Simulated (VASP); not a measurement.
Runs of VASP 6.6.1 on KBRu. The structure is that of space group P4/mmm (No. 123), or close to it. The cells are those of the table. The cell was generated, and may not be a known phase.

```tsv
task	spin	cell	k mesh	cutoff (eV)	gap on the mesh (eV)	pressure (GPa)
single point	collinear, ferromagnetic start	a = 4.253, b = 4.253, c = 3.926 Å, 3 atoms	4 × 4 × 4	520	none	2.1
single point	off	a = 4.253, b = 4.253, c = 3.926 Å, 3 atoms	4 × 4 × 6	520	none	(a)
relaxation of cell and atoms	off	relaxed from a = 4.442, b = 4.442, c = 3.367 Å, 3 atoms	4 × 4 × 6	600	none	0.0
single point	off	a = 4.442, b = 4.442, c = 3.367 Å, 3 atoms	4 × 4 × 6	520	none	19.7
```

Alike in all rows: level PBE; potentials or basis VASP PAW PBE potentials, release 64 (K_sv, B, Ru_pv); smearing gaussian 0.1 eV.

Task: Fill in the values left out.

Result: (a) 0.1.

Caveats: some runs use coarse meshes; a cell axis changed by over 15 % at a fixed basis, so the end point is rough (at least some runs); the stress differs along the axes, from 0 to 58 GPa (at least some runs).

A k mesh can miss the band edges, and the runs leave out spin-orbit coupling on Ru.

A gap of «none» marks levels without a gap at the run's occupations.

Wall time of the runs with 3 atoms in the input: PBE single point (3 runs), 28 to 41 s each; PBE cell relaxation, 78 s. They ran on one MPI rank of Intel Xeon 8481C. Launch command: `mpirun -np 1 vasp_std > vasp.out`. The times give a sense of scale, and aren't a controlled comparison. The hosts were shared, so the times are rough.
